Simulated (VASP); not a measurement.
Set up this calculation in VASP 6.6.1, as the native input.

```
Task                   : single point
Functional             : PBE
Potentials or basis    : VASP PAW PBE potentials, release 64 (Sr_sv, Mo_sv)
Cutoff                 : 520 eV
k mesh                 : 6 × 6 × 4
Occupations            : gaussian, width 0.1 eV
Spin                   : no spin polarisation
Dipole correction      : no
Further INCAR settings : ALGO = Normal; EDIFF = 1e-07; NBANDS = 19
```

The structure of SrMo lies in POSCAR:

```
SrMo
1.0
    3.3554761337      0.0000000000      0.0000000000
    0.0000000000      3.3554761337      0.0000000000
    0.0000000000      0.0000000000      4.3980705039
Sr Mo
1 1
Direct
    0.5000000000      0.5000000000      0.5000000000
    0.0000000000      0.0000000000      0.0000000000
```

The input as run:

INCAR

```
SYSTEM = SrMo
PREC = Accurate
ENCUT = 520
EDIFF = 1E-7
ISMEAR = 0
SIGMA = 0.1
LREAL = .False.
LASPH = .True.
NELM = 60
ALGO = Normal
ISIF = 2
LWAVE = .False.
LCHARG = .True.
GGA = PE
LELF = .True.
LVHAR = .True.
NBANDS = 19
```

KPOINTS

```
Automatic mesh
0
Gamma
  6 6 4
  0 0 0
```

Potentials or basis: VASP PAW PBE potentials, release 64 (Sr_sv, Mo_sv).

Command:

```sh
$ cat potpaw_PBE.64/Sr_sv/POTCAR potpaw_PBE.64/Mo_sv/POTCAR > POTCAR
$ mpirun -np 1 vasp_std > vasp.out
```

It gave:

```
Pressure               : 1.4 GPa
Band gap on the k mesh : zero (bands 12 and 13 overlap by 0.76 eV)
```

Caveat: the stress differs along the axes, from -2 to 8 GPa.

Run time: 40 s on 1 thread of Intel Xeon 8259CL, on a shared host, peak memory 0.19 GiB.
